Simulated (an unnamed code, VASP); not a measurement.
# WS2: VASP beside the unnamed code

The input INCAR:

```
PREC     = Accurate       # precision mode
ENCUT    = 400            # plane-wave cutoff, eV
EDIFF    = 1E-6           # SCF threshold, eV
ISMEAR   = 0              # smearing method
SIGMA    = 0.04           # smearing width, eV
LREAL    = False          # projectors in reciprocal space
LASPH    = True           # aspherical terms in the spheres
NELM     = 120            # most SCF steps
ALGO     = Normal         # electronic algorithm
ISIF     = 2              # what is computed and relaxed
LWAVE    = False          # write WAVECAR
LCHARG   = True           # write CHGCAR
LDIPOL   = True         
IDIPOL   = 3            
DIPOL    = 0.5 0.5 0.641
GGA      = PS             # functional
IVDW     = 13             # dispersion correction
LELF     = True           # ELF
LVHAR    = True         
LVACPOTAV= True         
NBANDS   = 64             # bands
GGA_COMPAT= False        
NELMDL   = -8
```

File KPOINTS:

```
Automatic mesh
0
Gamma
  9 9 1
```

File POSCAR:

```
WS2
1.0
    6.2614760237      0.0000000000      0.0000000000
   -3.1307380118      5.4225973017      0.0000000000
    0.0000000000      0.0000000000     26.0065437775
S W
8 4
Direct
    0.0746763269      0.2184047223      0.5783109765
    0.0673097777      0.7134146046      0.5783109765
    0.5722998954      0.2110381731      0.5783109765
    0.5714286667      0.7142858333      0.5825678278
    0.0716490361      0.2160365272      0.7014280518
    0.0696779728      0.7127555088      0.7014280518
    0.5729589912      0.2140654639      0.7014280518
    0.5714286667      0.7142858333      0.7012798116
    0.9047620000      0.3809525000      0.6407317126
    0.9077724010      0.8833868721      0.6412883360
    0.4041859711      0.3779420990      0.6412883360
    0.4023276279      0.8815285289      0.6412883360
```

Input for the unnamed code:

```yaml
crystal:
  lattice:
    - [6.2614760237, 0.0, 0.0]
    - [-3.1307380118, 5.4225973017, 0.0]
    - [0.0, 0.0, 26.0065437775]
  atoms:
    - { symbol: S, position: [0.0746763269, 0.2184047223, 0.5783109765] }
    - { symbol: S, position: [0.0673097777, 0.7134146046, 0.5783109765] }
    - { symbol: S, position: [0.5722998954, 0.2110381731, 0.5783109765] }
    - { symbol: S, position: [0.5714286667, 0.7142858333, 0.5825678278] }
    - { symbol: W, position: [0.904762, 0.3809525, 0.6407317126] }
    - { symbol: W, position: [0.907772401, 0.8833868721, 0.641288336] }
    - { symbol: W, position: [0.4041859711, 0.377942099, 0.641288336] }
    - { symbol: W, position: [0.4023276279, 0.8815285289, 0.641288336] }
    - { symbol: S, position: [0.0716490361, 0.2160365272, 0.7014280518] }
    - { symbol: S, position: [0.0696779728, 0.7127555088, 0.7014280518] }
    - { symbol: S, position: [0.5729589912, 0.2140654639, 0.7014280518] }
    - { symbol: S, position: [0.5714286667, 0.7142858333, 0.7012798116] }
basis:
  ecutwfc: 420
kpoints:
  mp_grid: { grid: [9, 9, 1] }
hamiltonian:
  xc: pbesol
  dispersion: d4
  pseudopotentials: { kind: paw, paw: { folder: soft_1 } }
scf:
  occupations: { method: gaussian, width: 0.04 }
  n_extra_bands: 10
  max_iter: 160
output:
  forces: true
  eigenvalues: true
efield:
  axis: 3
  dipole_correction: true
```

Alike in both runs: task single point; functional PBEsol; dispersion D4; k mesh 9 × 9 × 1; occupations gaussian, width 0.04 eV; no spin polarisation.

|  | VASP | unnamed code |
| --- | --- | --- |
| version | VASP 6.6.1 | unnamed code |
| potentials or method | VASP PAW PBE potentials, release 64 (S, W_sv), cutoff 400 eV | scalar-relativistic, plane waves, PAW |
| valence electrons in the cell | 104 | 104 |

|  | VASP | unnamed code | unnamed code less VASP |
| --- | --- | --- | --- |
| gap on the k mesh at the Fermi level (eV) | 1.89 | 1.89 | 0.000 |
| least direct gap on the mesh (eV) | 1.89 | 1.89 | 0.000 |
| rms of the force components (eV/Å) | 0.360 | 0.363 | +0.0032 |

VASP's potentials were made for PBE, not for PBEsol, and the unnamed code warns of the same on its side.

Neither program's run includes spin-orbit coupling.

Run times:

- unnamed code: 18 s of wall time on 1 NVIDIA H100 GPU, with 5 threads of an AMD EPYC 7R13 (Zen 3).

Each run was timed once on a host shared with other jobs, which can slow it. A run may also have computed things that aren't shown. The unnamed code was a development build.
